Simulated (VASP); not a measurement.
# CdTe in VASP: notebook

CdTe is run at these levels: r2SCAN; tasks: single point.

All numbers are computed with VASP 6.6.1; they aren't measurements. Logs are shortened: lines on timing, memory, paths and dates and some standing lists are left out, and cuts for length are marked.

## (1) The cell of the first run

The structure is trigonal, space group R3m (No. 160). The conventional cell has a = 4.639 Å, b = 4.639 Å, c = 11.305 Å, α = 90.00°, β = 90.00°, γ = 120.00°. Cd (site symmetry 3m) has 4 Te at 2.83 to 2.84 Å within 3.7 Å. Te (site symmetry 3m) has 4 Cd at 2.83 to 2.84 Å within 3.7 Å.

## (2) Single point, r2SCAN (strain along [111] -0.5%)

POSCAR reads:

```
CdTe
1.0
   -0.0109331837      3.2690219309      3.2690219309
    3.2690219309     -0.0109331837      3.2690219309
    3.2690219309      3.2690219309     -0.0109331837
Cd Te
1 1
Direct
   -0.0003364828     -0.0003364828     -0.0003364828
    0.2503364828      0.2503364828      0.2503364828
```

INCAR.step1 reads:

```
  ALGO = Normal
  EDIFF = 1E-4
  ENCUT = 520
  GGA = PE
  ISMEAR = 0
  LASPH = True
  LCHARG = False
  LREAL = False
  LWAVE = True
  NBANDS = 16
  NELM = 80
  PREC = Accurate
  SIGMA = 0.01
```

INCAR.step2 reads:

```
  ALGO = Normal
  EDIFF = 1E-6
  ENCUT = 520
  ISIF = 2
  ISMEAR = 0
  ISTART = 1
  LASPH = True
  LCHARG = False
  LMIXTAU = True
  LREAL = False
  LWAVE = False
  METAGGA = R2SCAN
  NBANDS = 16
  NELM = 80
  PREC = Accurate
  SIGMA = 0.01
```

KPOINTS reads:

```
k-points
0
Gamma
  6 6 6
```

Potentials or basis: VASP PAW PBE potentials, release 64 (Cd, Te).

On the command line:

```console
$ cat potpaw_PBE.64/Cd/POTCAR potpaw_PBE.64/Te/POTCAR > POTCAR
$ cp INCAR.step1 INCAR
$ mpirun -np 1 vasp_std > vasp.out
$ cp INCAR.step2 INCAR
$ mpirun -np 1 vasp_std > vasp.out
```

OUTCAR:

```text
EDIFF = 1E-6
   ENCUT = 520
   ISIF = 2
   ISMEAR = 0
   ISTART = 1
   LASPH = True
   LREAL = False
   METAGGA = R2SCAN
   NELM = 80
   PREC = Accurate

 ion  position               nearest neighbor table
   1  1.000  1.000  1.000-   2 2.83   2 2.84   2 2.84   2 2.84
   2  0.250  0.250  0.250-   1 2.83   1 2.84   1 2.84   1 2.84

  LATTYP: Found a trigonal (rhomboedric) cell.
 ALAT       =     4.6231080783
 COS(alpha) =     0.4966527407

  Lattice vectors:

 A1 = (  -0.0109331837,   3.2690219309,   3.2690219309)
 A2 = (   3.2690219309,  -0.0109331837,   3.2690219309)
 A3 = (   3.2690219309,   3.2690219309,  -0.0109331837)

Analysis of symmetry for initial positions (statically):
=====================================================================
 Subroutine PRICEL returns:
 Original cell was already a primitive cell.

 Routine SETGRP: Setting up the symmetry group for a
 trigonal (rhombohedral) supercell.

 Subroutine GETGRP returns: Found  6 space group operations
 (whereof  6 operations were pure point group operations)
 out of a pool of 12 trial point group operations.

The static configuration has the point symmetry C_3v.

Analysis of symmetry for dynamics (positions and initial velocities):
=====================================================================
 Subroutine PRICEL returns:
 Original cell was already a primitive cell.

 Routine SETGRP: Setting up the symmetry group for a
 trigonal (rhombohedral) supercell.

 Subroutine GETGRP returns: Found  6 space group operations
 (whereof  6 operations were pure point group operations)
 out of a pool of 12 trial point group operations.

The dynamic configuration has the point symmetry C_3v.

 Subroutine INISYM returns: Found  6 space group operations
 (whereof  6 operations are pure point group operations),
 and found     1 'primitive' translations

----------------------------------------------------------------------------------------

                                     Primitive cell

  volume of cell :      70.2193

  direct lattice vectors                    reciprocal lattice vectors
    -0.010933184  3.269021931  3.269021931    -0.152185765  0.152696456  0.152696456
     3.269021931 -0.010933184  3.269021931     0.152696456 -0.152185765  0.152696456
     3.269021931  3.269021931 -0.010933184     0.152696456  0.152696456 -0.152185765

  length of vectors
     4.623108078  4.623108078  4.623108078     0.264183501  0.264183501  0.264183501

  position of ions in fractional coordinates (direct lattice)
     0.999663517  0.999663517  0.999663517
     0.250336483  0.250336483  0.250336483

  ion indices of the primitive-cell ions
   primitive index   ion index
                 1           1
                 2           2

----------------------------------------------------------------------------------------

 KPOINTS: k-points

Automatic generation of k-mesh.
 Grid dimensions read from file:
 generate k-points for:    6    6    6

 Generating k-lattice:

  Cartesian coordinates                     Fractional coordinates (reciprocal lattice)
    -0.025364294  0.025449409  0.025449409     0.166666667 -0.000000000 -0.000000000
     0.025449409 -0.025364294  0.025449409    -0.000000000  0.166666667 -0.000000000
     0.025449409  0.025449409 -0.025364294    -0.000000000 -0.000000000  0.166666667

  Length of vectors
     0.044030584  0.044030584  0.044030584

  Shift w.r.t. Gamma in fractional coordinates (k-lattice)
     0.000000000  0.000000000  0.000000000

 Subroutine IBZKPT returns following result:
 ===========================================

 Found     32 irreducible k-points:

 Following reciprocal coordinates:
            Coordinates               Weight
  0.000000  0.000000  0.000000      1.000000
  0.166667  0.000000 -0.000000      6.000000
  0.333333  0.000000  0.000000      6.000000
  0.500000  0.000000 -0.000000      3.000000
  0.166667  0.166667 -0.000000      6.000000
  0.333333  0.166667 -0.000000     12.000000
[... 16 lines left out ...]
  0.500000  0.500000  0.166667      6.000000
 -0.333333  0.500000  0.166667     12.000000
 [... further k-points ...]
   k-points           NKPTS =     32   k-points in BZ     NKDIM =     32   number of bands    NBANDS=     16
   number of dos      NEDOS =    301   number of ions     NIONS =      2
   total plane-waves  NPLWV =  46656
   dimension x,y,z NGX =    36 NGY =   36 NGZ =   36
   dimension x,y,z NGXF=    72 NGYF=   72 NGZF=   72
   ions per type =               1   1
   NGX,Y,Z   is equivalent  to a cutoff of  12.95, 12.95, 12.95 a.u.
   NGXF,Y,Z  is equivalent  to a cutoff of  25.89, 25.89, 25.89 a.u.
 SYSTEM =  unknown system
   PREC   = accura    normal or accurate (medium, high low for compatibility)
   ISTART =      1    job   : 0-new  1-cont  2-samecut
   ICHARG =      0    charge: 1-file 2-atom 10-const
   ISPIN  =      1    spin polarized calculation?
   LNONCOLLINEAR =      F non collinear calculations
   LSORBIT =      F    spin-orbit coupling
   LASPH  =      T    aspherical Exc in radial PAW
   ENCUT  =  520.0 eV  38.22 Ry    6.18 a.u.   8.60  8.60  8.60*2*pi/ulx,y,z
   NELM   =     80;   NELMIN=  2; NELMDL=  0     # of ELM steps
   EDIFF  = 0.1E-05   stopping-criterion for ELM
   LREAL  =      F    real-space projection
   EDIFFG = 0.1E-04   stopping-criterion for IOM
   NSW    =      0    number of steps for IOM
   IBRION =     -1    ionic relax: 0-MD 1-quasi-New 2-CG
   NFREE  =      0    steps in history (QN), initial steepest desc. (CG)
   ISIF   =      2    stress and relaxation
   ISYM   =      2    0-nonsym 1-usesym 2-fastsym
   POTIM  = 0.5000    time-step for ionic-motion
   TEBEG  =    0.0;   TEEND  =   0.0 temperature during run
   PSTRESS=    0.0 pullay stress
   NELECT =      18.0000    total number of electrons
   NUPDOWN=      -1.0000    fix difference up-down
   EMIN   =  10.00;   EMAX   =-10.00  energy-range for DOS
   EFERMI =   0.00;   METHOD = LEGACY
   ISMEAR =     0;   SIGMA  =   0.01  broadening in eV -4-tet -1-fermi 0-gaus
   EFERMI_NEDOS =   21; number of points for ismear=-14 and -15
   IALGO  =     38    algorithm
   IMIX   =      4    mixing-type and parameters
     AMIX     =   0.40;   BMIX     =  1.00
     AMIX_MAG =   1.60;   BMIX_MAG =  1.00
  volume/ion in A,a.u.               =      35.11       236.93
  Fermi-wavevector in a.u.,A,eV,Ry     =   1.039952  1.965225 14.714711  1.081501
  Thomas-Fermi vector in A             =   2.174506
   LORBIT       =      0    0 simple, 1 ext, 2 COOP (PROOUT), +10 PAW based schemes
   METAGGA = R2SCAN    functional components
   LHFCALC =     F    Hartree Fock is set to
   AEXX    =    0.0000 exact exchange contribution
   IVDW    =     0    specifies the selected vdW correction
   LEPSILON=     F    determine dielectric tensor
   LRPA    =     F    only Hartree local field effects (RPA)
 non-spin polarized calculation
 Gauss-broadening in eV      SIGMA  =   0.01
  energy-cutoff  :      520.00
  volume of cell :       70.22
 maximum number of plane-waves:      1917
 NGX is ok and might be reduce to    36
   NGX = 17   NGY = 17   NGZ = 17

 number of electron      18.0000004 magnetization

 Free energy of the ion-electron system (eV)
  ---------------------------------------------------
  ext. energy  EPLUGINS =         0.00000000
  ---------------------------------------------------
  free energy    TOTEN  =       -46.64084469 eV

  energy without entropy =      -46.64084469  energy(sigma->0) =      -46.64084469

 E-fermi :   1.9012     XC(G=0):  -8.9584

 val. band max:        1.8385520472   @ k =   0.0000   0.0000   0.0000
 cond. band min:       2.9911780089   @ k =   0.0000   0.0000   0.0000
 fundamental gap:      1.1526259617
 Fermi energy:         1.9011913179

 k-point     1 :       0.0000    0.0000    0.0000
  band No.  band energies     occupation
      1      -9.5243      2.00000
      2      -6.6404      2.00000
      3      -6.6404      2.00000
      4      -6.6396      2.00000
      5      -6.3798      2.00000
      6      -6.3798      2.00000
[... 8 lines left out ...]
     15      11.5961      0.00000
     16      11.5961      0.00000

 k-point     2 :       0.1667    0.0000   -0.0000
  band No.  band energies     occupation
      1      -9.4286      2.00000
      2      -6.6222      2.00000
      3      -6.6218      2.00000
      4      -6.5530      2.00000
      5      -6.3809      2.00000
      6      -6.3806      2.00000
[... 8 lines left out ...]
     15      10.7145      0.00000
     16      10.7444      0.00000

 k-point     3 :       0.3333    0.0000    0.0000
  band No.  band energies     occupation
      1      -9.2384      2.00000
      2      -6.5904      2.00000
      3      -6.5903      2.00000
      4      -6.3774      2.00000
      5      -6.3766      2.00000
      6      -6.2718      2.00000
[... 8 lines left out ...]
     15      11.1276      0.00000
     16      11.1886      0.00000

 k-point     4 :       0.5000    0.0000   -0.0000
  band No.  band energies     occupation
      1      -9.1458      2.00000
      2      -6.5778      2.00000
      3      -6.5773      2.00000
      4      -6.3721      2.00000
      5      -6.3710      2.00000
      6      -6.0323      2.00000
[... 8 lines left out ...]
     15      12.5891      0.00000
     16      12.6680      0.00000
[... 324 lines left out ...]
 k-point    22 :      -0.1667    0.3333    0.1667
  band No.  band energies     occupation
      1      -9.1186      2.00000
      2      -6.5464      2.00000
      3      -6.5381      2.00000
      4      -6.4173      2.00000
      5      -6.3675      2.00000
      6      -6.0618      2.00000
[... 8 lines left out ...]
     15      12.6021      0.00000
     16      13.7119      0.00000

 k-point    23 :       0.5000    0.5000    0.1667
  band No.  band energies     occupation
      1      -9.0587      2.00000
      2      -6.5202      2.00000
      3      -6.5040      2.00000
      4      -6.4407      2.00000
      5      -6.3583      2.00000
      6      -5.9345      2.00000
[... 8 lines left out ...]
     15      13.0016      0.00000
     16      13.8036      0.00000

 k-point    24 :      -0.3333    0.5000    0.1667
  band No.  band energies     occupation
      1      -9.0314      2.00000
      2      -6.5110      2.00000
      3      -6.5084      2.00000
      4      -6.4252      2.00000
      5      -6.3668      2.00000
      6      -5.8330      2.00000
[... 8 lines left out ...]
     15      13.3265      0.00000
     16      13.7311      0.00000

 [... further k-points ...]
[... 5 lines left out ...]
  --------------------------------------------------------------------------------------
  -------------------------------------------------------------------------------------
  Total        0.1267127      0.1267127      0.1267127      0.0291794      0.0291794      0.0291794
  in kB        2.8911721      2.8911721      2.8911721      0.6657799      0.6657799      0.6657799
  external PRESSURE =       2.8911721 kB  Pullay stress =       0.0000000 kB

 VOLUME and BASIS-vectors are now :
 -----------------------------------------------------------------------------
  energy-cutoff  :      520.00
  volume of cell :       70.22
      direct lattice vectors                 reciprocal lattice vectors
    -0.010933184  3.269021931  3.269021931    -0.152185765  0.152696456  0.152696456
     3.269021931 -0.010933184  3.269021931     0.152696456 -0.152185765  0.152696456
     3.269021931  3.269021931 -0.010933184     0.152696456  0.152696456 -0.152185765

 POSITION                                       TOTAL-FORCE (eV/Angst)
 -----------------------------------------------------------------------------------
      6.52491      6.52491      6.52491        -0.000045     -0.000045     -0.000045
      1.63397      1.63397      1.63397         0.000045      0.000045      0.000045
 -----------------------------------------------------------------------------------
    total drift:                                0.000176      0.000176      0.000176

  FREE ENERGIE OF THE ION-ELECTRON SYSTEM (eV)
  ---------------------------------------------------
  free  energy   TOTEN  =       -46.6408446878 eV

  energy  without entropy=      -46.6408446878  energy(sigma->0) =      -46.64084469
```

Wall time 73 s (1 thread of Intel Xeon Platinum 8488C (Sapphire Rapids), shared host); peak memory 0.23 GiB.

Results:

```yaml
Free_energy: -46.6408 eV
Pressure: 0.3 GPa
Band_gap_on_the_k_mesh: 1.15 eV, direct
```

Caveat: the cell differs from its parent crystal (strain along [111] -0.5%); the PAW data sets were made with another functional, which shifts forces and pressure a little; spin-orbit coupling is left out, which moves the levels of the heavy elements.

## (3) Single point, r2SCAN (shear xy strain +3.0%)

POSCAR reads:

```
CdTe
1.0
    0.0491993267      3.2799551146      3.2799551146
    3.2799551146      0.0491993267      3.2799551146
    3.3291544413      3.3291544413      0.0000000000
Cd Te
1 1
Direct
    0.0029584760      0.0029584760     -0.0029584760
    0.2470415240      0.2470415240      0.2529584760
```

INCAR.step1 reads:

```
  ALGO = Normal
  EDIFF = 1E-4
  ENCUT = 520
  GGA = PE
  ISMEAR = 0
  LASPH = T
  LCHARG = F
  LREAL = F
  LWAVE = T
  NBANDS = 16
  NELM = 60
  PREC = Accurate
  SIGMA = 0.01
```

INCAR.step2 reads:

```
  ALGO = Normal
  EDIFF = 1E-6
  ENCUT = 520
  ISIF = 2
  ISMEAR = 0
  ISTART = 1
  LASPH = T
  LCHARG = T
  LELF = T
  LMIXTAU = T
  LREAL = F
  LVHAR = T
  LWAVE = F
  METAGGA = R2SCAN
  NBANDS = 16
  NELM = 60
  PREC = Accurate
  SIGMA = 0.01
```

KPOINTS is that of step 2.

Potentials or basis: VASP PAW PBE potentials, release 64 (Cd, Te).

On the command line:

```console
$ cat potpaw_PBE.64/Cd/POTCAR potpaw_PBE.64/Te/POTCAR > POTCAR
$ cp INCAR.step1 INCAR
$ mpirun -np 1 vasp_std > vasp.out
$ cp INCAR.step2 INCAR
$ mpirun -np 1 vasp_std > vasp.out
```

Run time: 1.7 min. Hardware: 1 thread of Intel Xeon Platinum 8488C (Sapphire Rapids), shared host; peak memory 0.24 GiB.

Results (log left out):

```yaml
Free_energy: -46.6374 eV
Pressure: 0.1 GPa
Band_gap_on_the_k_mesh: 1.07 eV, direct
```

Stress tensor (GPa, compression positive):
```
 0.09 -0.60  0.00
-0.60  0.09  0.00
 0.00  0.00  0.07
```

Levels at points of the mesh, in eV from the valence-band top:
| k point | band 5 | band 6 | band 7 | band 8 | band 9 | band 10 | band 11 | band 12 | band 13 | band 14 |
| --- | --- | --- | --- | --- | --- | --- | --- | --- | --- | --- |
| (0.00, 0.00, 0.00) | -8.27 | -8.27 | -0.15 | -0.09 | 0.00 | 1.07 | 4.85 | 4.99 | 5.11 | 7.79 |
| (0.50, 0.00, 0.00) | -8.26 | -7.91 | -4.33 | -0.90 | -0.82 | 2.01 | 5.45 | 5.47 | 7.27 | 9.06 |
| (0.50, 0.50, 0.00) | -8.24 | -7.78 | -4.25 | -1.99 | -1.74 | 2.68 | 3.11 | 9.17 | 9.51 | 9.59 |
| (0.00, 0.00, 0.50) | -8.26 | -7.94 | -4.40 | -0.82 | -0.72 | 2.22 | 5.57 | 5.60 | 7.32 | 8.96 |
| (0.50, 0.00, 0.50) | -8.24 | -7.79 | -4.25 | -1.87 | -1.87 | 2.87 | 2.91 | 9.04 | 9.52 | 9.67 |

Caveat: the cell differs from its parent crystal (shear xy strain +3.0%); the PAW data sets were made with another functional, which shifts forces and pressure a little; spin-orbit coupling is left out, which moves the levels of the heavy elements.
